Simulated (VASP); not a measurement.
# YbSe2: single point with PBEsol

The system is YbSe2.

```
Yb Se
1.0
     0.00000    3.40860    3.40860
     3.40860    0.00000    3.40860
     3.40860    3.40860    0.00000
Yb Se
1 2
Direct
  0.00000 0.00000 0.00000
  0.25000 0.25000 0.25000
  0.75000 0.75000 0.75000
```

```yaml
Program: VASP 6.6.1
Task: single point
Functional: PBEsol
Potentials_or_basis: VASP PAW PBE potentials, release 64 (Yb, Se)
Cutoff: 520 eV
k_mesh: 10 × 10 × 10
Occupations: gaussian, width 0.05 eV
Spin: collinear spin
Starting_moments: "[0.05, 0.0, 0.0] μB"
Dipole_correction: no
Further_INCAR_settings: ALGO = Normal; EDIFF = 1e-06; NBANDS = 29
```

```json
{
 "Pressure": "-2.1 GPa",
 "Band gap on the k mesh": "zero (filled and empty bands overlap)",
 "Net moment": "-0.03 μB per cell",
 "Valence electrons inside the program's atomic spheres": "Yb 22.02; Se 3.79"
}
```

Levels at points of the mesh, in eV from the Fermi level:
Spin up:
| k point | band 16 | band 17 | band 18 | band 19 | band 20 | band 21 |
| --- | --- | --- | --- | --- | --- | --- |
| (0.00, 0.00, 0.00) | -0.39 | 0.45 | 0.45 | 0.45 | 3.29 | 3.29 |
| (0.50, 0.00, 0.00) | -0.39 | -0.28 | -0.24 | -0.24 | 4.04 | 4.04 |
| (0.50, 0.50, 0.00) | -0.35 | -0.08 | -0.08 | 1.36 | 2.29 | 4.86 |
Spin down:
| k point | band 14 | band 15 | band 16 | band 17 | band 18 | band 19 | band 20 | band 21 | band 22 | band 23 |
| --- | --- | --- | --- | --- | --- | --- | --- | --- | --- | --- |
| (0.00, 0.00, 0.00) | -0.40 | -0.40 | -0.40 | 0.44 | 0.44 | 0.44 | 3.29 | 3.29 | 4.04 | 5.93 |
| (0.50, 0.00, 0.00) | -0.40 | -0.40 | -0.40 | -0.30 | -0.26 | -0.26 | 4.03 | 4.03 | 5.41 | 6.77 |
| (0.50, 0.50, 0.00) | -0.38 | -0.36 | -0.36 | -0.09 | -0.09 | 1.35 | 2.28 | 4.86 | 5.32 | 6.19 |

It took 12 min on 1 thread of Oxide Virtual Turin-like Processor (shared host), peak memory 0.34 GiB.

Caveat: the PAW data sets were made with another functional, which shifts forces and pressure a little; spin-orbit coupling is left out, which moves the levels of the heavy elements. With open d or f shells a metallic result of PBEsol can be an artefact of self-interaction; +U or a hybrid may open a gap.
